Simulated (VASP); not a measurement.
Write the native input for VASP 6.6.1 that does the following.

```
Task                   : single point
Functional             : PBE
Potentials or basis    : VASP PAW PBE potentials, release 64 (Sr_sv)
Cutoff                 : 520 eV
k mesh                 : 14 × 14 × 14
Occupations            : gaussian, width 0.15 eV
Spin                   : no spin polarisation
Dipole correction      : no
Further INCAR settings : ALGO = Fast; EDIFF = 1e-07; NBANDS = 11
```

The structure of Sr lies in POSCAR:

```
Sr
1.0
    0.0000000000      3.2857380000      2.7989620000
    3.2857380000      0.0000000000      2.7989620000
    3.2857380000      3.2857380000      0.0000000000
Sr
1
Direct
    0.0000000000      0.0000000000      0.0000000000
```

This cell differs from its parent crystal: strain +0.080 along x and y, -0.080 along z.

One way to write it, as run:

INCAR

```
PREC     = Accurate       # precision mode
ENCUT    = 520            # plane-wave cutoff, eV
EDIFF    = 1E-7           # SCF threshold, eV
ISMEAR   = 0              # smearing method
SIGMA    = 0.15           # smearing width, eV
LREAL    = False          # projectors in reciprocal space
LASPH    = True           # aspherical terms in the spheres
NELM     = 60             # most SCF steps
ALGO     = Fast           # electronic algorithm
ISIF     = 2              # what is computed and relaxed
LWAVE    = False          # write WAVECAR
LCHARG   = True           # write CHGCAR
GGA      = PE             # functional
LELF     = True           # ELF
LVHAR    = True         
NBANDS   = 11             # bands
```

KPOINTS

```
regular mesh
0
Gamma
  14 14 14
```

Potentials or basis: VASP PAW PBE potentials, release 64 (Sr_sv).

The run is started by

```bash
$ cat potpaw_PBE.64/Sr_sv/POTCAR > POTCAR
$ mpirun -np 1 vasp_std > vasp.out
```

Results of the run:

The pressure is -1.0 GPa and the band gap on the k mesh is zero (bands 5 and 6 overlap by 0.17 eV).

Caveat: the cell differs from its parent crystal (strain +0.080 along x and y, -0.080 along z).

Wall time 8.1 min on 1 thread of Intel Xeon 8259CL, with other jobs on the host, peak memory 0.27 GiB.
